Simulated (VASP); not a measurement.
# SnGe (P1) in VASP: notebook

Runs on SnGe. Level: PBEsol. Tasks: single point.

All numbers are computed with VASP 6.6.1; they aren't measurements. Logs are shortened: lines on timing, memory, paths and dates and some standing lists are left out, and cuts for length are marked.

### 1 The cell of the first run

The typed cell holds 4 atoms: a = 4.624 Å, b = 6.540 Å, c = 4.090 Å, α = 90.00°, β = 90.00°, γ = 90.00°.

### 2 Single point, PBEsol

INCAR

```
  ALGO = Normal
  EDIFF = 1E-6
  ENCUT = 410
  GGA = PS
  GGA_COMPAT = False
  ISIF = 2
  ISMEAR = -1
  LASPH = True
  LCHARG = False
  LREAL = False
  LWAVE = False
  NBANDS = 36
  NELM = 120
  PREC = Accurate
  SIGMA = 0.05
```

KPOINTS

```
k-points
0
Gamma
  4 3 4
```

POSCAR

```
SnGe
1.0
    3.2697510000     -3.2697510000      0.0000000000
    0.0000000000      0.0000000000      6.5395030000
   -2.8917900000     -2.8917900000      0.0000000000
Ge Sn
2 2
Direct
    0.9981530000      0.0008950000      0.9901640000
    0.5141350000      0.7599290000      0.9719040000
    0.0025870000      0.2650540000      0.4387600000
    0.4908820000      0.4936410000      0.4561900000
```

Potentials or basis: VASP PAW PBE potentials, release 64 (Ge_d, Sn_d).

Started as:

```bash
cat potpaw_PBE.64/Ge_d/POTCAR potpaw_PBE.64/Sn_d/POTCAR > POTCAR
mpirun -np 1 vasp_std > vasp.out
```

OUTCAR:

```text
EDIFF = 1E-6
   ENCUT = 410
   GGA = PS
   ISIF = 2
   ISMEAR = -1
   LASPH = True
   LREAL = False
   NELM = 120
   PREC = Accurate

 ion  position               nearest neighbor table
   1  0.998  0.001  0.990-   3 2.52   2 2.74   3 2.84   2 2.86
   2  0.514  0.760  0.972-   4 2.64   4 2.74   1 2.74   1 2.86
   3  0.003  0.265  0.439-   1 2.52   4 2.71   4 2.80   1 2.84
   4  0.491  0.494  0.456-   2 2.64   3 2.71   2 2.74   3 2.80

  LATTYP: Found a simple orthorhombic cell.
 ALAT       =     4.0896086375
 B/A-ratio  =     1.1307013995
 C/A-ratio  =     1.5990534987

  Lattice vectors:

 A1 = (  -2.8917900000,  -2.8917900000,   0.0000000000)
 A2 = (   3.2697510000,  -3.2697510000,   0.0000000000)
 A3 = (   0.0000000000,   0.0000000000,   6.5395030000)

Analysis of symmetry for initial positions (statically):
=====================================================================
 Subroutine PRICEL returns:
 Original cell was already a primitive cell.

 Routine SETGRP: Setting up the symmetry group for a
 simple orthorhombic supercell.

 Subroutine GETGRP returns: Found  1 space group operations
 (whereof  1 operations were pure point group operations)
 out of a pool of  8 trial point group operations.

The static configuration has the point symmetry C_1 .

Analysis of symmetry for dynamics (positions and initial velocities):
=====================================================================
 Subroutine PRICEL returns:
 Original cell was already a primitive cell.

 Routine SETGRP: Setting up the symmetry group for a
 simple orthorhombic supercell.

 Subroutine GETGRP returns: Found  1 space group operations
 (whereof  1 operations were pure point group operations)
 out of a pool of  8 trial point group operations.

The dynamic configuration has the point symmetry C_1 .

 Subroutine INISYM returns: Found  1 space group operations
 (whereof  1 operations are pure point group operations),
 and found     1 'primitive' translations

----------------------------------------------------------------------------------------

                                     Primitive cell

  volume of cell :     123.6677
[... 87 lines left out ...]
   ISPIN  =      1    spin polarized calculation?
   LNONCOLLINEAR =      F non collinear calculations
   LSORBIT =      F    spin-orbit coupling
   LASPH  =      T    aspherical Exc in radial PAW
   ENCUT  =  410.0 eV  30.13 Ry    5.49 a.u.   7.63 10.80  6.75*2*pi/ulx,y,z
   NELM   =    120;   NELMIN=  2; NELMDL= -5     # of ELM steps
   EDIFF  = 0.1E-05   stopping-criterion for ELM
   LREAL  =      F    real-space projection
   EDIFFG = 0.1E-04   stopping-criterion for IOM
   NSW    =      0    number of steps for IOM
   IBRION =     -1    ionic relax: 0-MD 1-quasi-New 2-CG
   NFREE  =      0    steps in history (QN), initial steepest desc. (CG)
   ISIF   =      2    stress and relaxation
   ISYM   =      2    0-nonsym 1-usesym 2-fastsym
   POTIM  = 0.5000    time-step for ionic-motion
   TEBEG  =    0.0;   TEEND  =   0.0 temperature during run
   PSTRESS=    0.0 pullay stress
   NELECT =      56.0000    total number of electrons
   NUPDOWN=      -1.0000    fix difference up-down
   EMIN   =  10.00;   EMAX   =-10.00  energy-range for DOS
   EFERMI =   0.00;   METHOD = LEGACY
   ISMEAR =    -1;   SIGMA  =   0.05  broadening in eV -4-tet -1-fermi 0-gaus
   EFERMI_NEDOS =   21; number of points for ismear=-14 and -15
   IALGO  =     38    algorithm
   IMIX   =      4    mixing-type and parameters
     AMIX     =   0.40;   BMIX     =  1.00
     AMIX_MAG =   1.60;   BMIX_MAG =  1.00
  volume/ion in A,a.u.               =      30.92       208.64
  Fermi-wavevector in a.u.,A,eV,Ry     =   1.257145  2.375660 21.502839  1.580414
  Thomas-Fermi vector in A             =   2.390819
   LORBIT       =      0    0 simple, 1 ext, 2 COOP (PROOUT), +10 PAW based schemes
   GGA     = PS    functional components
   LHFCALC =     F    Hartree Fock is set to
   AEXX    =    0.0000 exact exchange contribution
   IVDW    =     0    specifies the selected vdW correction
   LEPSILON=     F    determine dielectric tensor
   LRPA    =     F    only Hartree local field effects (RPA)
 non-spin polarized calculation
  energy-cutoff  :      410.00
  volume of cell :      123.67
 maximum number of plane-waves:      2346
 NGX is ok and might be reduce to    32
   NGX = 15   NGY = 21   NGZ = 13

 number of electron      55.9999985 magnetization

 Free energy of the ion-electron system (eV)
  ---------------------------------------------------
  ext. energy  EPLUGINS =         0.00000000
  ---------------------------------------------------
  free energy    TOTEN  =       -17.22858466 eV

  energy without entropy =      -17.21899884  energy(sigma->0) =      -17.22379175

 E-fermi :   4.4197     XC(G=0):  -9.1329

 val. band max:        4.3902197719   @ k =   0.0000   0.0000   0.0000
 cond. band min:       4.4265432635   @ k =   0.0000  -0.3333   0.2500
 fundamental gap:      0.0363234916
 Fermi energy:         4.4197464068

 k-point     1 :       0.0000    0.0000    0.0000
  band No.  band energies     occupation
      1     -20.1296      2.00000
      2     -20.1089      2.00000
      3     -20.0971      2.00000
      4     -20.0917      2.00000
      5     -20.0857      2.00000
      6     -20.0680      2.00000
[... 925 lines left out ...]
     35       9.2961      0.00000
     36       9.4443      0.00000

 [... further k-points ...]

------------------------ aborting loop because EDIFF is reached ----------------------------------------

  FORCE on cell =-STRESS in cart. coord.  units (eV):
  Direction    XX          YY          ZZ          XY          YZ          ZX
  --------------------------------------------------------------------------------------
  -------------------------------------------------------------------------------------
  Total       -0.4172744     -0.3850410     -2.9191333      2.4540288     -1.2406106     -0.5740828
  in kB       -5.4060020     -4.9884014    -37.8188519     31.7931867    -16.0727387     -7.4375332
  external PRESSURE =     -16.0710851 kB  Pullay stress =       0.0000000 kB

 VOLUME and BASIS-vectors are now :
 -----------------------------------------------------------------------------
  energy-cutoff  :      410.00
  volume of cell :      123.67
      direct lattice vectors                 reciprocal lattice vectors
     3.269751000 -3.269751000  0.000000000     0.152916843 -0.152916843  0.000000000
     0.000000000  0.000000000  6.539503000     0.000000000  0.000000000  0.152916820
    -2.891790000 -2.891790000  0.000000000    -0.172903288 -0.172903288  0.000000000

 POSITION                                       TOTAL-FORCE (eV/Angst)
 -----------------------------------------------------------------------------------
      0.40037     -6.12706      0.00585         1.154468      0.831051     -1.381010
     -1.12945     -4.49164      4.96956         0.016862      0.398311      0.954367
     -1.26034     -1.27726      1.73332        -1.307611     -0.541723     -0.560296
      0.28586     -2.92427      3.22817         0.136280     -0.687640      0.986939
 -----------------------------------------------------------------------------------
    total drift:                               -0.001458      0.002213     -0.000258

  FREE ENERGIE OF THE ION-ELECTRON SYSTEM (eV)
  ---------------------------------------------------
  free  energy   TOTEN  =       -17.2285846617 eV

  energy  without entropy=      -17.2189988392  energy(sigma->0) =      -17.22379175
```

Run time: 94 s. Hardware: 1 thread of Intel Xeon 8481C, shared host; peak memory 0.23 GiB.

What came out:

| Quantity | Value |
| --- | --- |
| Free energy | -17.2286 eV |
| Pressure | -1.6 GPa |
| Largest force | 1.983 eV/Å |
| Band gap on the k mesh | zero (bands 28 and 29 overlap by 0.97 eV) |

Forces on the atoms (eV/Å):
```
Ge   1.154  0.831 -1.381
Ge   0.017  0.398  0.954
Sn  -1.308 -0.542 -0.560
Sn   0.136 -0.688  0.987
```

Stress tensor (GPa, compression positive):
```
-0.54  3.18 -0.74
 3.18 -0.50 -1.61
-0.74 -1.61 -3.78
```

Caveat: the k points lie up to 0.38 Å⁻¹ apart, too coarse for converged energies and pressures of a metal; the PAW data sets were made with another functional, which shifts forces and pressure a little; spin-orbit coupling is left out, which moves the levels of the heavy elements.

### 3 Single point, PBEsol

INCAR

```
SYSTEM = SnGe
PREC     = Accurate       ! precision mode
ENCUT    = 410            ! plane-wave cutoff, eV
EDIFF    = 1E-6           ! SCF threshold, eV
ISMEAR   = -1             ! smearing method
SIGMA    = 0.05           ! smearing width, eV
LREAL    = .False.        ! projectors in reciprocal space
LASPH    = .True.         ! aspherical terms in the spheres
NELM     = 120            ! most SCF steps
ALGO     = Normal         ! electronic algorithm
ISIF     = 2              ! what is computed and relaxed
LWAVE    = .False.        ! write WAVECAR
LCHARG   = .False.        ! write CHGCAR
GGA      = PS             ! functional
NBANDS   = 36             ! bands
GGA_COMPAT= .False.
```

KPOINTS

```
regular mesh
0
Gamma
  4 3 4
  0 0 0
```

POSCAR is that of step 2.

Potentials or basis: VASP PAW PBE potentials, release 64 (Ge_d, Sn_d).

Started as:

```bash
cat potpaw_PBE.64/Ge_d/POTCAR potpaw_PBE.64/Sn_d/POTCAR > POTCAR
mpirun -np 1 vasp_std > vasp.out
```

Run time: 1.8 min. Hardware: 1 thread of Intel Xeon 8481C, shared host; peak memory 0.23 GiB.

It converged, with:

* Free energy: -17.2286 eV
* Pressure: -1.6 GPa
* Largest force: 1.983 eV/Å
* Band gap on the k mesh: zero (bands 28 and 29 overlap by 0.97 eV)

Forces in eV/Å, atoms in the order of the input:
```
Ge   1.154  0.831 -1.381
Ge   0.017  0.398  0.954
Sn  -1.308 -0.542 -0.560
Sn   0.136 -0.688  0.987
```

Stress tensor (GPa, compression positive):
```
-0.54  3.18 -0.74
 3.18 -0.50 -1.61
-0.74 -1.61 -3.78
```

Levels at points of the mesh, in eV from the Fermi level:
```csv
k point,band 24,band 25,band 26,band 27,band 28,band 29,band 30,band 31,band 32,band 33
"(0.00, 0.00, 0.00)",-2.76,-1.53,-1.51,-0.50,-0.03,0.37,0.79,1.65,1.74,2.69
"(0.50, 0.00, 0.00)",-6.01,-3.27,-3.19,-0.39,-0.34,2.25,2.42,3.80,3.86,4.45
"(0.00, 0.00, 0.50)",-5.27,-3.38,-2.94,-1.46,-1.02,0.65,1.39,2.95,3.25,3.87
"(0.50, 0.00, 0.50)",-7.22,-2.68,-2.57,-2.51,-2.41,0.13,0.37,1.02,1.26,6.27
```

Caveat: the k points lie up to 0.38 Å⁻¹ apart, too coarse for converged energies and pressures of a metal; the PAW data sets were made with another functional, which shifts forces and pressure a little; spin-orbit coupling is left out, which moves the levels of the heavy elements.

### 4 Single point, PBEsol

INCAR

```
SYSTEM = SnGe
PREC = Accurate
ENCUT = 410
EDIFF = 1E-6
ISMEAR = -5
SIGMA = 0.05
LREAL = .False.
LASPH = .True.
NELM = 120
ALGO = Normal
ISIF = 2
LWAVE = .False.
LCHARG = .False.
GGA = PS
NBANDS = 36
GGA_COMPAT = .False.
```

KPOINTS

```
Automatic mesh
0
Gamma
  4 3 4
  0 0 0
```

POSCAR is that of step 3.

Started as:

```bash
cat potpaw_PBE.64/Ge_d/POTCAR potpaw_PBE.64/Sn_d/POTCAR > POTCAR
mpirun -np 1 vasp_std > vasp.out
```

Wall time 1.7 min (1 thread of Intel Xeon 8481C, shared host); peak memory 0.23 GiB.

Results (log left out):

| Quantity | Value |
| --- | --- |
| Free energy | -17.2297 eV |
| Pressure | -1.8 GPa |
| Largest force | 1.979 eV/Å |
| Band gap on the k mesh | zero (bands 28 and 29 overlap by 0.98 eV) |

Forces in eV/Å, atoms in the order of the input:
```
Ge   1.214  0.879 -1.293
Ge  -0.010  0.385  0.866
Sn  -1.363 -0.578 -0.639
Sn   0.159 -0.686  1.066
```

Stress tensor (GPa, compression positive):
```
-0.47  3.47 -0.69
 3.47 -0.47 -1.46
-0.69 -1.46 -4.31
```

Levels at points of the mesh, in eV from the Fermi level:
```csv
k point,band 26,band 27,band 28,band 29,band 30,band 31
"(0.00, 0.00, 0.00)",-1.47,-0.46,0.01,0.41,0.85,1.70
"(0.50, 0.00, 0.00)",-3.15,-0.34,-0.29,2.31,2.47,3.84
"(0.00, 0.00, 0.50)",-2.89,-1.41,-0.98,0.68,1.43,3.00
"(0.50, 0.00, 0.50)",-2.53,-2.47,-2.37,0.17,0.42,1.07
```

Caveat: the k points lie up to 0.38 Å⁻¹ apart, too coarse for converged energies and pressures of a metal; the PAW data sets were made with another functional, which shifts forces and pressure a little; spin-orbit coupling is left out, which moves the levels of the heavy elements; tetrahedron occupations give inexact forces and stress in metals.

The gap in the log of VASP goes by the Fermi energy; the results here count the filled bands.